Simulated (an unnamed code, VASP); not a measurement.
**Two plane-wave programs on Ge**

The input INCAR:

```
SYSTEM = Ge
ALGO = Normal
DIPOL = 0.5 0.5 0.500
EDIFF = 1E-7
ENCUT = 520
GGA = PE
IDIPOL = 3
ISIF = 2
ISMEAR = 0
IVDW = 12
LASPH = .True.
LCHARG = .False.
LDIPOL = .True.
LREAL = .False.
LWAVE = .False.
NBANDS = 21
NELM = 100
PREC = Accurate
SIGMA = 0.1
```

Contents of KPOINTS:

```
k-points
0
Gamma
  12 12 1
  0 0 0
```

Contents of POSCAR:

```
Ge
1.0
    4.1590000000      0.0000000000      0.0000000000
   -2.0795000000      3.6017996543      0.0000000000
    0.0000000000      0.0000000000     28.0000000000
Ge
2
Direct
    0.3333333333      0.6666666667      0.5183214286
    0.6666666667      0.3333333333      0.4816785714
```

Input for the unnamed code:

```yaml
crystal:
  lattice:
    - [4.159, 0.0, 0.0]
    - [-2.0795, 3.6017996543, 0.0]
    - [0.0, 0.0, 28.0]
  atoms:
    - { symbol: Ge, position: [0.3333333333, 0.6666666667, 0.5183214286] }
    - { symbol: Ge, position: [0.6666666667, 0.3333333333, 0.4816785714] }
  periodic: [true, true, false]
basis:
  ecutwfc: 420
kpoints:
  mp_grid: { grid: [12, 12, 1] }
hamiltonian:
  xc: pbe
  pseudopotentials: { kind: paw, paw: { folder: soft_1 } }
  dispersion: d3bj
scf:
  occupations: { method: gaussian, width: 0.1 }
output:
  forces: true
  stress: true
  eigenvalues: true
```

Alike in both runs: task single point; functional PBE; dispersion D3(BJ); k mesh 12 × 12 × 1; occupations gaussian, width 0.1 eV; no spin polarisation.

|  | VASP | unnamed code |
| --- | --- | --- |
| version | VASP 6.6.1 | unnamed code |
| potentials or method | VASP PAW PBE potentials, release 64 (Ge_d) | scalar-relativistic, plane waves, PAW |
| plane-wave cutoff (eV) | 520 | 420 |
| valence electrons in the cell | 28 | 28 |

VASP gave:

```
gap on the k mesh at the Fermi level (eV) : none
rms of the force components (eV/Å)        : 0.828
```

Question: What did the unnamed code give for the same quantities?

Answer: gap on the k mesh at the Fermi level (eV): none; rms of the force components (eV/Å): 0.827.

Atom by atom the forces differ by 0.001 eV/Å (rms over components). A gap of «none» marks a metal or a gap that the smearing closes.

Time and hardware:

|  | unnamed code | VASP |
| --- | --- | --- |
| wall time | 15 s | not given |
| run on | 1 thread | 1 core |
| processor | Arm Neoverse N1 | Intel Xeon 8259CL |
| launch command | `dft run input.yaml --threads 1 --pin off --max-ram 3072MiB --backend cpu --events-out ev --progress --plain --runs-dir out` | `mpirun -np 1 vasp_std > vasp.out` |

Each time is that of a single run on a host shared with other jobs, which can slow it. A run may also have computed things that aren't shown. The unnamed code was a development build. These times show the scale of the cost.
